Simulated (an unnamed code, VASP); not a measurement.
## ScAl3P2 in VASP and in the unnamed code

INCAR

```
SYSTEM = ScAl3P2
PREC     = Accurate       ! precision mode
ENCUT    = 520            ! plane-wave cutoff, eV
EDIFF    = 1E-7           ! SCF threshold, eV
ISMEAR   = 0              ! smearing method
SIGMA    = 0.1            ! smearing width, eV
LREAL    = .FALSE.        ! projectors in reciprocal space
LASPH    = .TRUE.         ! aspherical terms in the spheres
NELM     = 60             ! most SCF steps
ALGO     = Normal         ! electronic algorithm
ISIF     = 2              ! what is computed and relaxed
LWAVE    = .FALSE.        ! write WAVECAR
LCHARG   = .FALSE.        ! write CHGCAR
GGA      = PE             ! functional
NBANDS   = 24             ! bands
```

The input KPOINTS:

```
regular mesh
0
G
  6 6 6
  0 0 0
```

Contents of POSCAR:

```
ScAl3P2
1.0
    5.6502886000      0.0000000000      0.0000000000
   -2.8251443000      4.8932934700      0.0000000000
    0.0000000000      0.0000000000      3.6739624800
Sc Al P
1 3 2
Direct
    0.0000000000      0.0000000000      0.0000000000
    0.5000000000      0.0000000000      0.5000000000
    0.0000000000      0.5000000000      0.5000000000
    0.5000000000      0.5000000000      0.5000000000
    0.6666666700      0.3333333300      0.0000000000
    0.3333333300      0.6666666700      0.0000000000
```

Input for the unnamed code:

```yaml
crystal:
  lattice:
    - [5.6502886, 0.0, 0.0]
    - [-2.8251443, 4.89329347, 0.0]
    - [0.0, 0.0, 3.67396248]
  atoms:
    - { symbol: Sc, position: [0.0, 0.0, 0.0] }
    - { symbol: Al, position: [0.5, 0.0, 0.5] }
    - { symbol: Al, position: [0.0, 0.5, 0.5] }
    - { symbol: Al, position: [0.5, 0.5, 0.5] }
    - { symbol: P, position: [0.66666667, 0.33333333, 0.0] }
    - { symbol: P, position: [0.33333333, 0.66666667, 0.0] }
basis:
  ecutwfc: 420
kpoints:
  mp_grid: { grid: [6, 6, 6] }
hamiltonian:
  xc: pbe
scf:
  occupations: { method: gaussian, width: 0.1 }
  lower_state_search: "off"
output:
  forces: true
  stress: true
  eigenvalues: true
```

Change from the starting cell: species swapped into the NdSi2Rh3 type (P6/mmm, No. 191).

Alike in both runs: task single point; functional PBE; k mesh 6 × 6 × 6; occupations gaussian, width 0.1 eV; no spin polarisation.

```csv
,VASP,unnamed code
version,VASP 6.6.1,unnamed code
potentials or method,"VASP PAW PBE potentials, release 64 (Sc_sv, Al, P)","scalar-relativistic, plane waves, PAW"
plane-wave cutoff (eV),520,420
valence electrons in the cell,30,30
```

|  | VASP | unnamed code | unnamed code less VASP |
| --- | --- | --- | --- |
| gap on the k mesh at the Fermi level (eV) | none | none | - |
| pressure (GPa) | 2.6 | 2.6 | +0.05 |
| traceless stress, the component that is largest in VASP (GPa) | 4.70 | 4.73 | +0.026 |

A gap of «none» marks a metal or a gap that the smearing closes.

Time and hardware:

|  | VASP | unnamed code |
| --- | --- | --- |
| wall time | not given | 5.4 s |
| run on | 1 core | 1 thread |
| processor | Intel Xeon Platinum 8259CL (Skylake/Cascade Lake) | AMD EPYC (Zen 3) |
| launch command | `mpirun -np 1 vasp_std > vasp.out` | `dft run input.yaml --threads 1 --pin off --max-ram 2560MiB --backend cpu --events-out ev --progress --plain --runs-dir out` |

Each run was timed once on a shared host, so it is rough. A run may also have computed things that aren't shown. The unnamed code was a development build.
